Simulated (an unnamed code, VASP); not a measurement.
# Two plane-wave programs on W

INCAR

```
SYSTEM = W
ALGO     = Fast           ! electronic algorithm
EDIFF    = 1E-6           ! SCF threshold, eV
ENCUT    = 520            ! plane-wave cutoff, eV
GGA      = PS             ! functional
ISIF     = 2              ! what is computed and relaxed
ISMEAR   = 0              ! smearing method
LASPH    = .TRUE.         ! aspherical terms in the spheres
LCHARG   = .FALSE.        ! write CHGCAR
LREAL    = .FALSE.        ! projectors in reciprocal space
LWAVE    = .FALSE.        ! write WAVECAR
NBANDS   = 13             ! bands
NELM     = 80             ! most SCF steps
PREC     = Accurate       ! precision mode
SIGMA    = 0.15           ! smearing width, eV
```

File KPOINTS:

```
k-points
0
G
  26 26 26
  0 0 0
```

File POSCAR:

```
W
1.0
   -1.5535224363      1.5535224363      1.5298647342
    1.5535224363     -1.5535224363      1.5298647342
    1.5535224363      1.5535224363     -1.5298647342
W
1
Direct
    0.0000000000      0.0000000000      0.0000000000
```

Input for the unnamed code:

```yaml
crystal:
  lattice:
    - [-1.5535224363, 1.5535224363, 1.5298647342]
    - [1.5535224363, -1.5535224363, 1.5298647342]
    - [1.5535224363, 1.5535224363, -1.5298647342]
  atoms:
    - { symbol: W, position: [0.0, 0.0, 0.0] }
basis:
  ecutwfc: 420
kpoints:
  mp_grid: { grid: [26, 26, 26] }
hamiltonian:
  xc: pbesol
scf:
  occupations: { method: gaussian, width: 0.15 }
output:
  forces: true
  stress: true
  eigenvalues: true
```

Change from the starting cell: strain -0.015 along x and y, -0.030 along z, atoms carried along.

Alike in both runs: task single point; functional PBEsol; k mesh 26 × 26 × 26; occupations gaussian, width 0.15 eV; no spin polarisation.

```csv
,VASP,unnamed code
version,VASP 6.6.1,unnamed code
potentials or method,"VASP PAW PBE potentials, release 64 (W_sv)","scalar-relativistic, plane waves, PAW"
plane-wave cutoff (eV),520,420
valence electrons in the cell,14,14
```

VASP gave:

```
gap on the k mesh at the Fermi level (eV)                     : none
pressure (GPa)                                                : 23.2
traceless stress, the component that is largest in VASP (GPa) : 4.05
```

**Question.** What did the unnamed code give for the same quantities?

**Answer.** gap on the k mesh at the Fermi level (eV): none; pressure (GPa): 22.2; traceless stress, the component that is largest in VASP (GPa): 4.05.

VASP's potentials were made for PBE, not for PBEsol. A gap of «none» marks a metal or a gap that the smearing closes.

Neither program's run includes spin-orbit coupling.

How long it took:

|  | unnamed code | VASP |
| --- | --- | --- |
| wall time | 16 s | not given |
| run on | 2 threads | 1 core |
| processor | Intel Xeon at 2.5 GHz (Skylake/Cascade Lake) | Intel Xeon 8259CL |
| launch command | `dft run input.yaml --threads 2 --pin off --max-ram 5120MiB --backend cpu --events-out ev --progress --plain --runs-dir out` | `mpirun -np 1 vasp_std > vasp.out` |

Each run was timed once on a host shared with other jobs, which can slow it. A run may also have computed things that aren't shown. The unnamed code was a development build. These times show the scale of the cost.
